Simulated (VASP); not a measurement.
# Si3Br (P4/mmm) in VASP: single point with PBE

Aim: the single point of Si3Br with PBE.

Everything below comes from runs of VASP 6.6.1. Logs are shortened: lines on timing, memory, paths and dates and some standing lists are left out, and cuts for length are marked.

**1. The cell of the first run**

Symmetry: P4/mmm, No. 123, tetragonal system. Conventional cell: a = 4.762 Å, b = 4.762 Å, c = 3.185 Å, α = 90.00°, β = 90.00°, γ = 90.00°. Si (site symmetry mmm) has 10 Si at 2.86 to 3.37 Å and 4 Br at 2.86 Å within 3.8 Å. Within 3.8 Å of Si (site symmetry 4/mmm) lie 10 Si at 2.86 to 3.18 Å and 4 Br at 3.37 Å. Within 3.8 Å of Br (site symmetry 4/mmm) lie 12 Si at 2.86 to 3.37 Å and 2 Br at 3.18 Å.

The cell was generated, and may not be a known phase.

**2. Single point, PBE**

The input, INCAR:

```
SYSTEM = Si3Br
PREC = Accurate
ENCUT = 500
EDIFF = 1E-6
ISMEAR = 0
SIGMA = 0.2
LREAL = .False.
LASPH = .True.
NELM = 120
ALGO = Normal
ISIF = 2
LWAVE = .False.
LCHARG = .True.
GGA = PE
LELF = .True.
LVHAR = .True.
NBANDS = 18
GGA_COMPAT = .False.
```

The input, KPOINTS:

```
regular mesh
0
Gamma
  4 4 5
  0 0 0
```

The input, POSCAR:

```
Si3Br
1.0
    4.7620300053      0.0000000000      0.0000000000
    0.0000000000      4.7620300053      0.0000000000
    0.0000000000      0.0000000000      3.1846937919
Si Br
3 1
Direct
    0.0000000000      0.5000000000      0.0000000000
    0.5000000000      0.0000000000      0.0000000000
    0.0000000000      0.0000000000      0.5000000000
    0.5000000000      0.5000000000      0.5000000000
```

Potentials or basis: VASP PAW PBE potentials, release 64 (Si, Br).

Started as:

```
$ cat potpaw_PBE.64/Si/POTCAR potpaw_PBE.64/Br/POTCAR > POTCAR
$ mpirun -np 1 vasp_std > vasp.out
```

OUTCAR:

```text
SYSTEM = Si3Br
   PREC = Accurate
   ENCUT = 500
   EDIFF = 1E-6
   ISMEAR = 0
   LREAL = .False.
   LASPH = .True.
   NELM = 120
   ISIF = 2
   GGA = PE

 ion  position               nearest neighbor table
   1  0.000  0.500  0.000-   3 2.86   4 2.86   3 2.86   4 2.86   3 2.86   3 2.86   4 2.86   4 2.86

   2  0.500  0.000  0.000-   3 2.86   4 2.86   3 2.86   4 2.86   4 2.86   4 2.86   3 2.86   3 2.86

   3  0.000  0.000  0.500-   1 2.86   2 2.86   1 2.86   2 2.86   1 2.86   1 2.86   2 2.86   2 2.86

   4  0.500  0.500  0.500-   1 2.86   2 2.86   1 2.86   2 2.86   2 2.86   2 2.86   1 2.86   1 2.86

  LATTYP: Found a simple tetragonal cell.
 ALAT       =     4.7620300053
 C/A-ratio  =     0.6687681070

  Lattice vectors:

 A1 = (   4.7620300053,   0.0000000000,   0.0000000000)
 A2 = (   0.0000000000,   4.7620300053,   0.0000000000)
 A3 = (   0.0000000000,   0.0000000000,   3.1846937919)

Analysis of symmetry for initial positions (statically):
=====================================================================
 Subroutine PRICEL returns:
 Original cell was already a primitive cell.

 Routine SETGRP: Setting up the symmetry group for a
 simple tetragonal supercell.

 Subroutine GETGRP returns: Found 16 space group operations
 (whereof 16 operations were pure point group operations)
 out of a pool of 16 trial point group operations.

The static configuration has the point symmetry D_4h.

Analysis of symmetry for dynamics (positions and initial velocities):
=====================================================================
 Subroutine PRICEL returns:
 Original cell was already a primitive cell.

 Routine SETGRP: Setting up the symmetry group for a
 simple tetragonal supercell.

 Subroutine GETGRP returns: Found 16 space group operations
 (whereof 16 operations were pure point group operations)
 out of a pool of 16 trial point group operations.

The dynamic configuration has the point symmetry D_4h.

 Subroutine INISYM returns: Found 16 space group operations
 (whereof 16 operations are pure point group operations),
 and found     1 'primitive' translations

----------------------------------------------------------------------------------------

                                     Primitive cell

  volume of cell :      72.2191

  direct lattice vectors                    reciprocal lattice vectors
     4.762030005  0.000000000  0.000000000     0.209994477  0.000000000  0.000000000
     0.000000000  4.762030005  0.000000000     0.000000000  0.209994477  0.000000000
     0.000000000  0.000000000  3.184693792     0.000000000  0.000000000  0.314001931

  length of vectors
     4.762030005  4.762030005  3.184693792     0.209994477  0.209994477  0.314001931

  position of ions in fractional coordinates (direct lattice)
     0.000000000  0.500000000  0.000000000
     0.500000000  0.000000000  0.000000000
     0.000000000  0.000000000  0.500000000
     0.500000000  0.500000000  0.500000000

  ion indices of the primitive-cell ions
   primitive index   ion index
                 1           1
                 2           2
                 3           3
                 4           4

----------------------------------------------------------------------------------------

 KPOINTS: regular mesh

Automatic generation of k-mesh.
 Grid dimensions read from file:
 generate k-points for:    4    4    5

 Generating k-lattice:

  Cartesian coordinates                     Fractional coordinates (reciprocal lattice)
     0.052498619  0.000000000  0.000000000     0.250000000  0.000000000  0.000000000
     0.000000000  0.052498619  0.000000000     0.000000000  0.250000000  0.000000000
     0.000000000  0.000000000  0.062800386     0.000000000  0.000000000  0.200000000

  Length of vectors
     0.052498619  0.052498619  0.062800386

  Shift w.r.t. Gamma in fractional coordinates (k-lattice)
     0.000000000  0.000000000  0.000000000

 Subroutine IBZKPT returns following result:
 ===========================================

 Found     18 irreducible k-points:

 Following reciprocal coordinates:
            Coordinates               Weight
  0.000000  0.000000  0.000000      1.000000
  0.250000  0.000000  0.000000      4.000000
  0.500000  0.000000  0.000000      2.000000
  0.250000  0.250000  0.000000      4.000000
  0.500000  0.250000  0.000000      4.000000
  0.500000  0.500000  0.000000      1.000000
[... 10 lines left out ...]
  0.500000  0.250000  0.400000      8.000000
  0.500000  0.500000  0.400000      2.000000
   k-points           NKPTS =     18   k-points in BZ     NKDIM =     18   number of bands    NBANDS=     18
   number of dos      NEDOS =    301   number of ions     NIONS =      4
   total plane-waves  NPLWV =  31104
   dimension x,y,z NGX =    36 NGY =   36 NGZ =   24
   dimension x,y,z NGXF=    72 NGYF=   72 NGZF=   48
   ions per type =               3   1
   NGX,Y,Z   is equivalent  to a cutoff of  12.57, 12.57, 12.53 a.u.
   NGXF,Y,Z  is equivalent  to a cutoff of  25.14, 25.14, 25.06 a.u.
 SYSTEM =  Si3Br
   PREC   = accura    normal or accurate (medium, high low for compatibility)
   ISTART =      0    job   : 0-new  1-cont  2-samecut
   ICHARG =      2    charge: 1-file 2-atom 10-const
   ISPIN  =      1    spin polarized calculation?
   LNONCOLLINEAR =      F non collinear calculations
   LSORBIT =      F    spin-orbit coupling
   LASPH  =      T    aspherical Exc in radial PAW
   ENCUT  =  500.0 eV  36.75 Ry    6.06 a.u.   8.68  8.68  5.81*2*pi/ulx,y,z
   NELM   =    120;   NELMIN=  2; NELMDL= -5     # of ELM steps
   EDIFF  = 0.1E-05   stopping-criterion for ELM
   LREAL  =      F    real-space projection
   EDIFFG = 0.1E-04   stopping-criterion for IOM
   NSW    =      0    number of steps for IOM
   IBRION =     -1    ionic relax: 0-MD 1-quasi-New 2-CG
   NFREE  =      0    steps in history (QN), initial steepest desc. (CG)
   ISIF   =      2    stress and relaxation
   ISYM   =      2    0-nonsym 1-usesym 2-fastsym
   POTIM  = 0.5000    time-step for ionic-motion
   TEBEG  =    0.0;   TEEND  =   0.0 temperature during run
   PSTRESS=    0.0 pullay stress
   NELECT =      19.0000    total number of electrons
   NUPDOWN=      -1.0000    fix difference up-down
   EMIN   =  10.00;   EMAX   =-10.00  energy-range for DOS
   EFERMI =   0.00;   METHOD = LEGACY
   ISMEAR =     0;   SIGMA  =   0.20  broadening in eV -4-tet -1-fermi 0-gaus
   EFERMI_NEDOS =   21; number of points for ismear=-14 and -15
   IALGO  =     38    algorithm
   IMIX   =      4    mixing-type and parameters
     AMIX     =   0.40;   BMIX     =  1.00
     AMIX_MAG =   1.60;   BMIX_MAG =  1.00
  volume/ion in A,a.u.               =      18.05       121.84
  Fermi-wavevector in a.u.,A,eV,Ry     =   1.049000  1.982322 14.971857  1.100400
  Thomas-Fermi vector in A             =   2.183944
   LORBIT       =      0    0 simple, 1 ext, 2 COOP (PROOUT), +10 PAW based schemes
   GGA     = PE    functional components
   LHFCALC =     F    Hartree Fock is set to
   AEXX    =    0.0000 exact exchange contribution
   IVDW    =     0    specifies the selected vdW correction
   LEPSILON=     F    determine dielectric tensor
   LRPA    =     F    only Hartree local field effects (RPA)
 non-spin polarized calculation
 Gauss-broadening in eV      SIGMA  =   0.20
  energy-cutoff  :      500.00
  volume of cell :       72.22
 maximum number of plane-waves:      1851
 NGX is ok and might be reduce to    36

 number of electron      18.9999999 magnetization

 Free energy of the ion-electron system (eV)
  ---------------------------------------------------
  ext. energy  EPLUGINS =         0.00000000
  ---------------------------------------------------
  free energy    TOTEN  =       -14.94324962 eV

  energy without entropy =      -14.89717409  energy(sigma->0) =      -14.92021185

 E-fermi :   7.6148     XC(G=0): -10.5203

 val. band max:        7.5799020367   @ k =   0.5000   0.2500   0.2000
 cond. band min:       7.6412539553   @ k =   0.2500   0.0000   0.0000
 fundamental gap:      0.0613519186
 Fermi energy:         7.6148204852

 k-point     1 :       0.0000    0.0000    0.0000
  band No.  band energies     occupation
      1      -9.9012      2.00000
      2      -2.8373      2.00000
      3       0.4991      2.00000
      4       0.4991      2.00000
      5       0.5221      2.00000
      6       4.6049      2.00000
[... 10 lines left out ...]
     17      15.6255      0.00000
     18      15.6479      0.00000

 k-point     2 :       0.2500    0.0000    0.0000
  band No.  band energies     occupation
      1      -9.8237      2.00000
      2      -3.2463      2.00000
      3      -0.5890      2.00000
      4       0.7298      2.00000
      5       2.5857      2.00000
      6       3.2514      2.00000
[... 10 lines left out ...]
     17      14.5187      0.00000
     18      15.6631      0.00000

 k-point     3 :       0.5000    0.0000    0.0000
  band No.  band energies     occupation
      1      -9.7410      2.00000
      2      -3.6787      2.00000
      3      -0.4782      2.00000
      4       1.0445      2.00000
      5       1.5743      2.00000
      6       3.5519      2.00000
[... 10 lines left out ...]
     17      14.5458      0.00000
     18      15.6802      0.00000

 k-point     4 :       0.2500    0.2500    0.0000
  band No.  band energies     occupation
      1      -9.7529      2.00000
      2      -3.1680      2.00000
      3      -1.7099      2.00000
      4       0.9621      2.00000
      5       2.4724      2.00000
      6       3.7291      2.00000
[... 10 lines left out ...]
     17      13.6388      0.00000
     18      14.5310      0.00000

 k-point     5 :       0.5000    0.2500    0.0000
  band No.  band energies     occupation
      1      -9.6779      2.00000
      2      -3.3042      2.00000
      3      -1.7886      2.00000
      4      -0.1980      2.00000
      5       3.1454      2.00000
      6       4.8931      2.00000
[... 10 lines left out ...]
     17      13.4490      0.00000
     18      13.8028      0.00000

 k-point     6 :       0.5000    0.5000    0.0000
  band No.  band energies     occupation
      1      -9.6114      2.00000
      2      -2.4710      2.00000
      3      -2.4710      2.00000
      4      -1.7327      2.00000
      5       4.9778      2.00000
      6       5.5434      2.00000
[... 10 lines left out ...]
     17      13.8424      0.00000
     18      13.8425      0.00000

 k-point     7 :       0.0000    0.0000    0.2000
  band No.  band energies     occupation
      1      -9.5812      2.00000
      2      -2.4788      2.00000
      3       0.9795      2.00000
      4       0.9795      2.00000
      5       1.0541      2.00000
      6       1.9398      2.00000
[... 10 lines left out ...]
     17      13.2230      0.00000
     18      14.7519      0.00000

 k-point     8 :       0.2500    0.0000    0.2000
  band No.  band energies     occupation
      1      -9.5132      2.00000
      2      -2.7713      2.00000
      3      -0.2268      2.00000
      4       1.1990      2.00000
      5       2.0431      2.00000
      6       3.1552      2.00000
[... 10 lines left out ...]
     17      13.6222      0.00000
     18      15.1595      0.00000
[... 103 lines left out ...]
     17      12.5318      0.00000
     18      15.3974      0.00000

 k-point    14 :       0.2500    0.0000    0.4000
  band No.  band energies     occupation
      1      -8.8978      2.00000
      2      -1.9082      2.00000
      3      -0.2665      2.00000
      4       1.7080      2.00000
      5       2.3581      2.00000
      6       2.5393      2.00000
[... 10 lines left out ...]
     17      14.3555      0.00000
     18      16.5847      0.00000

 k-point    15 :       0.5000    0.0000    0.4000
  band No.  band energies     occupation
      1      -8.8533      2.00000
      2      -1.4567      2.00000
      3      -0.9945      2.00000
      4       1.2906      2.00000
      5       2.5542      2.00000
      6       2.7652      2.00000
[... 10 lines left out ...]
     17      15.9162      0.00000
     18      16.7691      0.00000

 k-point    16 :       0.2500    0.2500    0.4000
  band No.  band energies     occupation
      1      -8.8583      2.00000
      2      -1.6400      2.00000
      3      -0.0492      2.00000
      4       0.4303      2.00000
      5       2.4338      2.00000
      6       2.8429      2.00000
[... 10 lines left out ...]
     17      15.3323      0.00000
     18      15.9985      0.00000

 k-point    17 :       0.5000    0.2500    0.4000
  band No.  band energies     occupation
      1      -8.8176      2.00000
      2      -1.0917      2.00000
      3      -0.7357      2.00000
      4       0.8789      2.00000
      5       1.5768      2.00000
      6       1.9723      2.00000
[... 10 lines left out ...]
     17      14.4935      0.00000
     18      15.7317      0.00000

 k-point    18 :       0.5000    0.5000    0.4000
  band No.  band energies     occupation
      1      -8.7810      2.00000
      2      -0.2871      2.00000
      3      -0.2871      2.00000
      4       0.0814      2.00000
      5       0.4381      2.00000
      6       2.3138      2.00000
[... 10 lines left out ...]
     17      13.7544      0.00000
     18      15.0642      0.00000

------------------------ aborting loop because EDIFF is reached ----------------------------------------

  FORCE on cell =-STRESS in cart. coord.  units (eV):
  Direction    XX          YY          ZZ          XY          YZ          ZX
  --------------------------------------------------------------------------------------
  -------------------------------------------------------------------------------------
  Total        0.2036559      0.2036559     -0.1587176      0.0000000     -0.0000000      0.0000000
  in kB        4.5180979      4.5180979     -3.5211435      0.0000000     -0.0000000      0.0000000
  external PRESSURE =       1.8383508 kB  Pullay stress =       0.0000000 kB

 VOLUME and BASIS-vectors are now :
 -----------------------------------------------------------------------------
  energy-cutoff  :      500.00
  volume of cell :       72.22
      direct lattice vectors                 reciprocal lattice vectors
     4.762030005  0.000000000  0.000000000     0.209994477  0.000000000  0.000000000
     0.000000000  4.762030005  0.000000000     0.000000000  0.209994477  0.000000000
     0.000000000  0.000000000  3.184693792     0.000000000  0.000000000  0.314001931

 POSITION                                       TOTAL-FORCE (eV/Angst)
 -----------------------------------------------------------------------------------
      0.00000      2.38102      0.00000         0.000000      0.000000      0.000000
      2.38102      0.00000      0.00000         0.000000      0.000000      0.000000
      0.00000      0.00000      1.59235         0.000000      0.000000      0.000000
      2.38102      2.38102      1.59235         0.000000      0.000000      0.000000
 -----------------------------------------------------------------------------------
    total drift:                                0.000000      0.000000      0.000000

  FREE ENERGIE OF THE ION-ELECTRON SYSTEM (eV)
  ---------------------------------------------------
  free  energy   TOTEN  =       -14.9432496212 eV

  energy  without entropy=      -14.8971740861  energy(sigma->0) =      -14.92021185
```

Run time: 11 s. Hardware: 1 thread of Intel Xeon 8481C, shared host; peak memory 0.18 GiB.

What came out:

* Free energy: -14.9432 eV
* Pressure: 0.2 GPa
* Band gap on the k mesh: zero (an odd number of electrons rules out a gap without spin polarisation)

Caveat: the k points lie up to 0.39 Å⁻¹ apart, too coarse for converged energies and pressures of a metal; an odd number of electrons without spin polarisation forces a metal; a magnetic or distorted state may lie lower.

The gap in the log of VASP goes by the Fermi energy; the results here count the filled bands.